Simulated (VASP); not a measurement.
Here is a VASP 6.6.1 calculation.

Contents of INCAR:

```
SYSTEM = MoSeS
  ALGO = Normal
  DIPOL = 0.5 0.5 0.501
  EDIFF = 1E-6
  ENCUT = 400
  GGA = PE
  GGA_COMPAT = .False.
  IDIPOL = 3
  ISIF = 2
  ISMEAR = 0
  LASPH = .True.
  LCHARG = .False.
  LDIPOL = .True.
  LREAL = .False.
  LWAVE = .False.
  NBANDS = 20
  NELM = 120
  NELMDL = -8
  PREC = Accurate
  SIGMA = 0.02
```

Contents of KPOINTS:

```
k-points
0
Gamma
  12 12 1
  0 0 0
```

Contents of POSCAR:

```
MoSeS
1.0
    3.2525112030      0.0000000000      0.0000000000
   -1.6262556010      2.8167573280      0.0000000000
    0.0000000000      0.0000000000     26.4619376370
Mo Se S
1 1 1
Direct
    0.0000000000      0.0000000000      0.5033212153
    0.3333333333      0.6666666667      0.4389506380
    0.3333333333      0.6666666667      0.5610493620
```

Potentials or basis: VASP PAW PBE potentials, release 64 (Mo_sv, Se, S).

The run is started by

```console
$ cat potpaw_PBE.64/Mo_sv/POTCAR potpaw_PBE.64/Se/POTCAR potpaw_PBE.64/S/POTCAR > POTCAR
$ mpirun -np 1 vasp_std > vasp.out
```

(1) Estimate the largest force.

(2) What does it give for the band gap on the k mesh?

Results:

(1) 0.042 eV/Å.

(2) 1.55 eV (least direct gap 1.56 eV).

The PBE single point behind this (3 atoms in its input) took 90 s (wall time) on one MPI rank of Intel Xeon Platinum 8488C (Sapphire Rapids). The host was shared, so the time is rough.
